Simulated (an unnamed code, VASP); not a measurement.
**AlN in VASP and in the unnamed code**

Contents of INCAR:

```
  ALGO = Normal
  EDIFF = 1E-8
  ENCUT = 520
  GGA_COMPAT = False
  ISIF = 2
  ISMEAR = -1
  LASPH = True
  LCHARG = False
  LEFG = True
  LREAL = False
  LWAVE = False
  NBANDS = 11
  NELM = 120
  PREC = Accurate
  SIGMA = 0.01
```

The input KPOINTS:

```
k-points
0
Gamma
  12 12 12
```

File POSCAR:

```
AlN
1.0
    0.0000000000      1.9780000000      1.9582200000
    1.9780000000      0.0000000000      1.9582200000
    1.9780000000      1.9780000000      0.0000000000
Al N
1 1
Direct
    0.0000000000      0.0000000000      0.0000000000
    0.5000000000      0.5000000000      0.5000000000
```

Input for the unnamed code:

```yaml
crystal:
  lattice:
    - [0.0, 1.978, 1.95822]
    - [1.978, 0.0, 1.95822]
    - [1.978, 1.978, 0.0]
  atoms:
    - { symbol: Al, position: [0.0, 0.0, 0.0] }
    - { symbol: "N", position: [0.5, 0.5, 0.5] }
kpoints:
  mp_grid: { grid: [12, 12, 12] }
scf:
  occupations: { method: fermi_dirac, width: 0.01 }
hamiltonian:
  xc: lda
  pseudopotentials: { kind: paw }
output:
  forces: true
  stress: true
  eigenvalues: true
  efg: { contact_densities: true }
```

Change from the starting cell: zz strain of -1 %, PAW files.

Alike in both runs: task electric field gradients; functional LDA; k mesh 12 × 12 × 12; occupations fermi-dirac, width 0.01 eV; no spin polarisation.

|  | VASP | unnamed code |
| --- | --- | --- |
| version | VASP 6.6.1 | unnamed code |
| potentials or method | VASP PAW LDA potentials, release 64 (Al, N) | PAW with the unnamed code's default frozen-core files, scalar-relativistic |
| plane-wave cutoff (eV) | 520 | 420 |
| valence electrons in the cell | 8 | 8 |

```csv
,VASP,unnamed code,unnamed code less VASP
gap on the k mesh at the Fermi level (eV),4.96,4.96,+0.002
pressure (GPa),16.7,15.8,-0.84
"traceless stress, the component that is largest in VASP (GPa)",2.87,2.79,-0.083
size of Vzz on the site where it differs most (V/Å²),4.3,4.0,-0.34
```

LDA's correlation is that of Perdew and Zunger in VASP and of Perdew and Wang (1992) in the unnamed code.

Run times:

- unnamed code: 1.8 s of wall time on 1 thread of an Arm Neoverse V2, started by `dft run input.yaml --threads 1 --pin off --max-ram 3072MiB --backend cpu --events-out ev --progress --plain --runs-dir out`.

Each time is that of a single run on a shared host, so it is rough. A run may also have computed things that aren't shown. The unnamed code was a development build. These times show the scale of the cost.
